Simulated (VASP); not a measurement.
# Si5Ni2 (an interface model) in VASP: a series of runs

The runs below take Si5Ni2 (an interface model) through single point, with PBE.

Everything below comes from runs of VASP 6.6.1. Logs are shortened: lines on timing, memory, paths and dates and some standing lists are left out, and cuts for length are marked.

### Step 1. The cell of the first run

The cell holds layers of an interface, 28 atoms: a = 5.470 Å, b = 5.470 Å, c = 15.432 Å, α = 90.00°, β = 90.00°, γ = 90.00°.

### Step 2. Single point, PBE

Input file INCAR:

```
ALGO     = Normal         # electronic algorithm
EDIFF    = 1E-7           # SCF threshold, eV
ENCUT    = 520            # plane-wave cutoff, eV
GGA      = PE             # functional
ISIF     = 2              # what is computed and relaxed
ISMEAR   = 0              # smearing method
LASPH    = True           # aspherical terms in the spheres
LCHARG   = True           # write CHGCAR
LELF     = True           # ELF
LREAL    = Auto         
LUSENCCL = False        
LVHAR    = True         
LWAVE    = False          # write WAVECAR
NBANDS   = 100            # bands
NELM     = 80             # most SCF steps
PREC     = Accurate       # precision mode
SIGMA    = 0.1            # smearing width, eV
```

Input file KPOINTS:

```
k-points
0
Gamma
  7 7 2
```

Input file POSCAR:

```
Si5Ni2
1.0
    5.4700937548      0.0000000000      0.0000000000
    0.0000000000      5.4700937548      0.0000000000
    0.0000000000      0.0000000000     15.4316450310
Si Ni
20 8
Direct
    0.1587705102      0.2658473981      0.0182525674
   -0.3479403069      0.7313059009      0.0157777178
   -0.5859823420      0.4946338367      0.1095802894
   -0.0948167151     -0.0004842225      0.1007931258
   -0.3244853728      0.2487895312      0.1986746798
   -0.8328678492      0.7629483047      0.1894701713
   -1.0642358837      0.5140504098      0.2814268458
   -0.5854561552     -0.0074482773      0.2836983891
   -0.8245506820      0.2564769088      0.3716143252
   -1.3302677390      0.7413664543      0.3722857148
   -1.4921195798      0.4142619895      0.4582181717
   -1.1397916617      0.0642809128      0.4503108893
   -0.9465452473      0.0129731883      0.5859973028
   -1.4458431335     -0.3307816190      0.5935350484
   -1.5705359476      0.1684771115      0.6886911291
   -1.0864390140      0.4882808002      0.6861540628
   -0.9273104017     -0.0012681739      0.8008377615
   -1.4544409898     -0.3454352072      0.7899940345
   -1.5819414527      0.1539655172      0.9013151713
   -1.0650692244      0.5035038431      0.9144435352
   -1.2832599585      0.2697328793      0.5782772144
   -0.7643198173      0.3998155145      0.5888790421
   -1.2463377461     -0.0962862018      0.6943338789
   -1.7665492476     -0.2263327604      0.6877596692
   -1.2624580936      0.2794763130      0.8067589830
   -0.7773395948      0.3950963648      0.7922571723
   -1.2537328968     -0.1123834420      0.8874091636
   -1.7202149266     -0.2423152582      0.9001084328
```

Potentials or basis: VASP PAW PBE potentials, release 64 (Si, Ni).

Command:

```sh
> cat potpaw_PBE.64/Si/POTCAR potpaw_PBE.64/Ni/POTCAR > POTCAR
> mpirun -np 1 vasp_std > vasp.out
```

OUTCAR:

```text
EDIFF = 1E-7
   ENCUT = 520
   GGA = PE
   ISIF = 2
   ISMEAR = 0
   LASPH = True
   LREAL = Auto
   NELM = 80
   PREC = Accurate

 ion  position               nearest neighbor table
   1  0.159  0.266  0.018-   3 2.35  19 2.38   4 2.38  20 2.40
   2  0.652  0.731  0.016-  27 2.22   3 2.34   4 2.41  20 2.53  28 2.71
   3  0.414  0.495  0.110-   2 2.34   6 2.34   1 2.35   5 2.40
   4  0.905  1.000  0.101-   6 2.37   1 2.38   5 2.39   2 2.41
   5  0.676  0.249  0.199-   4 2.39   8 2.39   3 2.40   7 2.40
   6  0.167  0.763  0.189-   7 2.34   3 2.34   8 2.35   4 2.37
   7  0.936  0.514  0.281-   6 2.34  10 2.37   9 2.38   5 2.40
   8  0.415  0.993  0.284-   6 2.35   9 2.37  10 2.39   5 2.39
   9  0.175  0.256  0.372-  12 2.36   8 2.37   7 2.38  11 2.42
  10  0.670  0.741  0.372-   7 2.37  12 2.38   8 2.39  11 2.40
  11  0.508  0.414  0.458-  21 2.32  10 2.40   9 2.42  22 2.51  14 2.52  12 2.72
  12  0.860  0.064  0.450-   9 2.36  13 2.36  10 2.38  21 2.40  11 2.72
  13  0.053  0.013  0.586-  24 2.27  21 2.32  22 2.34  12 2.36  23 2.42  15 2.73  16 3.12
  14  0.554  0.669  0.594-  22 2.28  23 2.29  24 2.35  21 2.37  11 2.52  16 2.62  18 3.03
  15  0.429  0.168  0.689-  22 2.26  23 2.29  26 2.32  21 2.38  24 2.41  25 2.56  13 2.73  17 2.77

  16  0.914  0.488  0.686-  21 2.32  24 2.35  22 2.36  25 2.39  26 2.41  23 2.44  14 2.62  18 2.73
                            13 3.12
  17  0.073  0.999  0.801-  24 2.31  27 2.31  28 2.32  26 2.32  25 2.39  23 2.45  19 2.59  15 2.77

  18  0.546  0.655  0.790-  27 2.26  26 2.27  28 2.31  23 2.31  25 2.32  24 2.41  16 2.73  20 2.98
                            14 3.03
  19  0.418  0.154  0.901-  28 2.30  27 2.32   1 2.38  25 2.38  26 2.39  17 2.59
  20  0.935  0.504  0.914-  25 2.33  28 2.35  27 2.38   1 2.40  26 2.53   2 2.53  18 2.98
  21  0.717  0.270  0.578-  16 2.32  11 2.32  13 2.32  14 2.37  15 2.38  12 2.40  23 2.69  22 2.73
                            22 2.93
  22  0.236  0.400  0.589-  15 2.26  14 2.28  13 2.34  16 2.36  11 2.51  24 2.55  21 2.73  21 2.93

  23  0.754  0.904  0.694-  15 2.29  14 2.29  18 2.31  13 2.42  16 2.44  17 2.45  25 2.69  21 2.69
                            24 2.72  24 2.93  27 2.98
  24  0.233  0.774  0.688-  13 2.27  17 2.31  16 2.35  14 2.35  15 2.41  18 2.41  22 2.55  26 2.63
                            23 2.72  23 2.93
  25  0.738  0.279  0.807-  18 2.32  20 2.33  19 2.38  16 2.39  17 2.39  27 2.48  15 2.56  23 2.69
                            26 2.74  26 2.90
  26  0.223  0.395  0.792-  18 2.27  15 2.32  17 2.32  19 2.39  16 2.41  20 2.53  28 2.61  24 2.63
                            25 2.74  25 2.90
  27  0.746  0.888  0.887-   2 2.22  18 2.26  17 2.31  19 2.32  20 2.38  25 2.48  28 2.66  23 2.98
                            28 3.01
  28  0.280  0.758  0.900-  19 2.30  18 2.31  17 2.32  20 2.35  26 2.61  27 2.66   2 2.71  27 3.01

  LATTYP: Found a simple tetragonal cell.
 ALAT       =     5.4700937548
 C/A-ratio  =     2.8210933345

  Lattice vectors:

 A1 = (   5.4700937548,   0.0000000000,   0.0000000000)
 A2 = (   0.0000000000,   5.4700937548,   0.0000000000)
 A3 = (   0.0000000000,   0.0000000000,  15.4316450310)

Analysis of symmetry for initial positions (statically):
[... 195 lines left out ...]
   IMIX   =      4    mixing-type and parameters
     AMIX     =   0.40;   BMIX     =  1.00
     AMIX_MAG =   1.60;   BMIX_MAG =  1.00
  volume/ion in A,a.u.               =      16.49       111.29
  Fermi-wavevector in a.u.,A,eV,Ry     =   1.149867  2.172933 17.989540  1.322194
  Thomas-Fermi vector in A             =   2.286534
   LORBIT       =      0    0 simple, 1 ext, 2 COOP (PROOUT), +10 PAW based schemes
   GGA     = PE    functional components
   LHFCALC =     F    Hartree Fock is set to
   AEXX    =    0.0000 exact exchange contribution
   IVDW    =     0    specifies the selected vdW correction
   LEPSILON=     F    determine dielectric tensor
   LRPA    =     F    only Hartree local field effects (RPA)
 non-spin polarized calculation
 Gauss-broadening in eV      SIGMA  =   0.10
  energy-cutoff  :      520.00
  volume of cell :      461.74
 maximum number of plane-waves:     12494
 NGX is ok and might be reduce to    42

 number of electron     160.0000005 magnetization

 Free energy of the ion-electron system (eV)
  ---------------------------------------------------
  ext. energy  EPLUGINS =         0.00000000
  ---------------------------------------------------
  free energy    TOTEN  =      -155.06947381 eV

  energy without entropy =     -155.02744130  energy(sigma->0) =     -155.04845756

 E-fermi :   7.2123     XC(G=0): -10.3745

 val. band max:        7.2113844374   @ k =   0.1429   0.2857   0.0000
 cond. band min:       7.2137279948   @ k =   0.1429   0.2857   0.5000
 fundamental gap:      0.0023435573
 Fermi energy:         7.2123279172

 k-point     1 :       0.0000    0.0000    0.0000
  band No.  band energies     occupation
      1      -5.1333      2.00000
      2      -4.4752      2.00000
      3      -4.2342      2.00000
      4      -2.8947      2.00000
      5      -2.6099      2.00000
      6      -1.8209      2.00000
[... 2269 lines left out ...]
     91       9.4767      0.00000
     92       9.5934      0.00000

 [... further k-points ...]

 [bands above 92 left out]

------------------------ aborting loop because EDIFF is reached ----------------------------------------

  FORCE on cell =-STRESS in cart. coord.  units (eV):
  Direction    XX          YY          ZZ          XY          YZ          ZX
  --------------------------------------------------------------------------------------
  -------------------------------------------------------------------------------------
  Total      -12.5291949      1.0390847      0.0050765      1.7720147      0.1673694     -2.9877185
  in kB      -43.4742383      3.6054523      0.0176146      6.1485985      0.5807441    -10.3668901
  external PRESSURE =     -13.2837238 kB  Pullay stress =       0.0000000 kB

 VOLUME and BASIS-vectors are now :
 -----------------------------------------------------------------------------
  energy-cutoff  :      520.00
  volume of cell :      461.74
      direct lattice vectors                 reciprocal lattice vectors
     5.470093755  0.000000000  0.000000000     0.182812223  0.000000000  0.000000000
     0.000000000  5.470093755  0.000000000     0.000000000  0.182812223  0.000000000
     0.000000000  0.000000000 15.431645031     0.000000000  0.000000000  0.064801905

 POSITION                                       TOTAL-FORCE (eV/Angst)
 -----------------------------------------------------------------------------------
      0.86849      1.45421      0.28167         0.001240      0.000095     -0.000305
      3.56683      4.00031      0.24348         0.001889     -0.013873      0.018532
      2.26472      2.70569      1.69100        -0.003458      0.006626     -0.000141
      4.95144      5.46745      1.55540         0.004313      0.001047     -0.002741
      3.69513      1.36090      3.06588         0.003082     -0.001904     -0.001232
      0.91423      4.17340      2.92384         0.000209      0.000938     -0.002683
[... 20 lines left out ...]
      4.08215      4.85535     13.69418         0.009557      0.020022     -0.005311
      1.53045      4.14461     13.89015         0.003485     -0.009687      0.017784
 -----------------------------------------------------------------------------------
    total drift:                                0.010512      0.004017     -0.008372

  FREE ENERGIE OF THE ION-ELECTRON SYSTEM (eV)
  ---------------------------------------------------
  free  energy   TOTEN  =      -155.0694738113 eV

  energy  without entropy=     -155.0274412999  energy(sigma->0) =     -155.04845756
```

OSZICAR:

```text
N       E                     dE             d eps       ncg     rms          rms(c)
DAV:   1     0.108887407834E+04    0.10889E+04   -0.63435E+04 10000   0.157E+03
DAV:   2    -0.329398471024E+02   -0.11218E+04   -0.10781E+04 10000   0.367E+02
DAV:   3    -0.160736361659E+03   -0.12780E+03   -0.11803E+03 11360   0.137E+02
[... 20 lines left out ...]
DAV:  24    -0.155069473893E+03    0.65191E-06   -0.70985E-06 14624   0.265E-02    0.139E-02
DAV:  25    -0.155069473634E+03    0.25916E-06   -0.35631E-06 14568   0.258E-02    0.103E-02
DAV:  26    -0.155069473347E+03    0.28666E-06   -0.27073E-06 12488   0.194E-02    0.276E-03
DAV:  27    -0.155069473727E+03   -0.37948E-06   -0.62290E-07  9992   0.460E-03    0.159E-03
DAV:  28    -0.155069473811E+03   -0.84512E-07   -0.69081E-08  5616   0.253E-03
   1 F= -.15506947E+03 E0= -.15504846E+03  d E =-.420325E-01
```

Run time: 22 min. Hardware: 1 × NVIDIA H100 80GB with 1 thread of AMD EPYC 7R13 (Zen 3), shared host; peak memory 2.4 GiB.

What came out:

| Property | Result |
| --- | --- |
| Free energy | -155.0695 eV |
| Pressure | -1.3 GPa |
| Largest force | 0.023 eV/Å |
| Band gap on the k mesh | zero (bands 80 and 81 overlap by 0.55 eV) |

Forces in eV/Å, atoms in the order of the input:
```
Si   0.001  0.000  0.000
Si   0.002 -0.014  0.019
Si  -0.003  0.007  0.000
Si   0.004  0.001 -0.003
Si   0.003 -0.002 -0.001
Si   0.000  0.001 -0.003
Si   0.001  0.000 -0.001
Si  -0.002  0.002  0.003
Si  -0.002  0.001 -0.004
Si   0.002  0.003 -0.010
Si   0.006 -0.003 -0.015
Si  -0.001 -0.003 -0.003
Si  -0.005 -0.009  0.009
Si   0.008  0.005 -0.007
Si   0.000  0.002  0.001
Si  -0.001 -0.001 -0.003
Si  -0.004 -0.006 -0.005
Si  -0.003  0.005 -0.016
Si   0.002  0.006  0.005
Si  -0.003 -0.012  0.010
Ni  -0.001 -0.005  0.009
Ni  -0.016  0.005 -0.016
Ni   0.018  0.006  0.007
Ni   0.001 -0.001 -0.001
Ni  -0.007 -0.005  0.007
Ni  -0.013  0.007  0.005
Ni   0.010  0.020 -0.005
Ni   0.003 -0.010  0.018
```

Spin polarisation is off, so any magnetic state and its effect on volume and gap are missing.

### Step 3. Single point, PBE

This run uses another cell than the first one, of 17.42 Å³/atom.

Input file INCAR:

```
SYSTEM = Si5Ni2
PREC = Accurate
ENCUT = 520
EDIFF = 1E-6
ISMEAR = 0
SIGMA = 0.1
LREAL = Auto
LASPH = .TRUE.
NELM = 100
ALGO = Normal
ISIF = 2
LWAVE = .FALSE.
LCHARG = .FALSE.
GGA = PE
NBANDS = 100
LUSENCCL = .FALSE.
```

Input file KPOINTS:

```
regular mesh
0
G
  7 7 2
  0 0 0
```

Input file POSCAR:

```
Si5Ni2
1.0
    5.4700937548      0.0000000000      0.0000000000
    0.0000000000      5.4700937548      0.0000000000
    0.0000000000      0.0000000000     16.2989495163
Si Ni
20 8
Direct
    0.2500000000      0.2500000000      0.0306768237
   -0.2500000000      0.7500000000      0.0306768237
   -0.5000000000      0.5000000000      0.1145793744
    0.0000000000      0.0000000000      0.1145793744
   -0.2500000000      0.2500000000      0.1984819251
   -0.7500000000      0.7500000000      0.1984819251
   -1.0000000000      0.5000000000      0.2823844759
   -0.5000000000      0.0000000000      0.2823844759
   -0.7500000000      0.2500000000      0.3662870266
   -1.2500000000      0.7500000000      0.3662870266
   -1.5000000000      0.5000000000      0.4501895773
   -1.0000000000      0.0000000000      0.4501895773
   -1.0000000000      0.0000000000      0.5900758932
   -1.5000000000     -0.3371814979      0.5900758932
   -1.6395101837      0.1628185021      0.6909276345
   -1.1395101837      0.5000000000      0.6909276345
   -1.0000000000      0.0000000000      0.7917793759
   -1.5000000000     -0.3371814979      0.7917793759
   -1.6395101837      0.1628185021      0.8926311172
   -1.1395101837      0.5000000000      0.8926311172
   -1.3267752708      0.2667446342      0.5900758932
   -0.8267752708      0.3960738678      0.5900758932
   -1.3127349129     -0.1039261322      0.6909276345
   -1.8127349129     -0.2332553658      0.6909276345
   -1.3267752708      0.2667446342      0.7917793759
   -0.8267752708      0.3960738678      0.7917793759
   -1.3127349129     -0.1039261322      0.8926311172
   -1.8127349129     -0.2332553658      0.8926311172
```

Potentials or basis: VASP PAW PBE potentials, release 64 (Si, Ni).

Command:

```sh
> cat potpaw_PBE.64/Si/POTCAR potpaw_PBE.64/Ni/POTCAR > POTCAR
> mpirun -np 1 vasp_std > vasp.out
```

Wall time 21 min (1 × NVIDIA H100 80GB with 1 thread of AMD EPYC 7R13 (Zen 3), shared host); peak memory 2.5 GiB.

Results (log left out):

```
Free energy            : -152.9176 eV
Pressure               : -4.1 GPa
Largest force          : 1.078 eV/Å
Band gap on the k mesh : zero (bands 80 and 81 overlap by 0.66 eV)
```

Forces in eV/Å, atoms in the order of the input:
```
Si  -0.184  0.318 -0.224
Si  -0.049 -0.181 -1.030
Si   0.017  0.113 -0.313
Si   0.137 -0.161 -0.322
Si  -0.038 -0.006  0.023
Si   0.029  0.009  0.070
Si   0.036  0.111 -0.051
Si   0.038 -0.107 -0.029
Si  -0.163  0.038  0.454
Si  -0.017 -0.037  0.276
Si   0.440 -0.137  0.974
Si  -0.247  0.095 -0.375
Si   0.174  0.151  0.444
Si  -0.187 -0.262 -0.052
Si   0.007  0.409 -0.737
Si   0.162 -0.314 -0.635
Si   0.133 -0.367  0.678
Si  -0.317  0.186  0.464
Si  -0.138 -0.349  0.262
Si   0.157  0.321  0.451
Ni  -0.246  0.188 -0.510
Ni  -0.007 -0.134  0.640
Ni   0.137  0.025 -0.497
Ni   0.134  0.107 -0.331
Ni  -0.176  0.045  0.642
Ni  -0.082 -0.043  0.112
Ni   0.173 -0.113  0.277
Ni   0.078  0.095 -0.660
```

Stress tensor (GPa, compression positive):
```
-5.70  0.46  0.23
 0.46 -2.49 -0.03
 0.23 -0.03 -4.18
```

Levels at points of the mesh, in eV from the Fermi level:
| k point | band 76 | band 77 | band 78 | band 79 | band 80 | band 81 | band 82 | band 83 | band 84 | band 85 |
| --- | --- | --- | --- | --- | --- | --- | --- | --- | --- | --- |
| (0.00, 0.00, 0.00) | -0.73 | -0.60 | -0.54 | -0.36 | -0.20 | 0.09 | 0.16 | 0.35 | 0.56 | 0.74 |
| (0.00, 0.00, 0.50) | -0.79 | -0.62 | -0.58 | -0.39 | -0.28 | 0.14 | 0.17 | 0.41 | 0.65 | 0.74 |

The gap in the log of VASP goes by the Fermi energy; the results here count the filled bands.